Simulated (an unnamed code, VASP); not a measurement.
**Si in VASP and in the unnamed code**

```
Si
1.0
     3.87060    0.00000    0.00000
    -1.93530    3.35203    0.00000
     0.00000    0.00000    6.34560
Si
4
Cartesian
  0.0000 2.2347 -0.0037
  1.9353 1.1173 3.1691
  0.0000 2.2347 2.3769
  1.9353 1.1173 5.5497
```

Change from the starting cell: strained cell.

Alike in both runs: functional PBE; k mesh 9 × 9 × 6; occupations gaussian, width 0.02 eV; no spin polarisation.

The unnamed code relaxed the structure, and its values are those at the end. VASP's run is a single point on that final structure, the one shown.

|  | VASP | unnamed code |
| --- | --- | --- |
| version | VASP 6.6.1 | unnamed code |
| potentials or method | VASP PAW PBE potentials, release 64 (Si) | scalar-relativistic, plane waves, PAW |
| plane-wave cutoff (eV) | 520 | 420 |
| valence electrons in the cell | 16 | 16 |

The unnamed code gave:

- gap on the k mesh at the Fermi level (eV): 0.48
- least direct gap on the mesh (eV): 0.89
- pressure (GPa): -0.6

Task: Which values does VASP return?

Result: gap on the k mesh at the Fermi level (eV): 0.48; least direct gap on the mesh (eV): 0.90; pressure (GPa): -0.7.

The unnamed code's warnings: stress scf threshold loose.

Time and hardware:

- unnamed code: 2.1 s of wall time on 4 threads of an Intel Xeon Platinum 8488C (Sapphire Rapids), started by `dft run input.yaml --threads 4 --pin off --max-ram 10240MiB --backend cpu --events-out ev --progress --plain --runs-dir out`.

Each run was timed once on a host shared with other jobs, which can slow it. The unnamed code's time covers its whole relaxation, of 4 steps. The unnamed code was a development build.
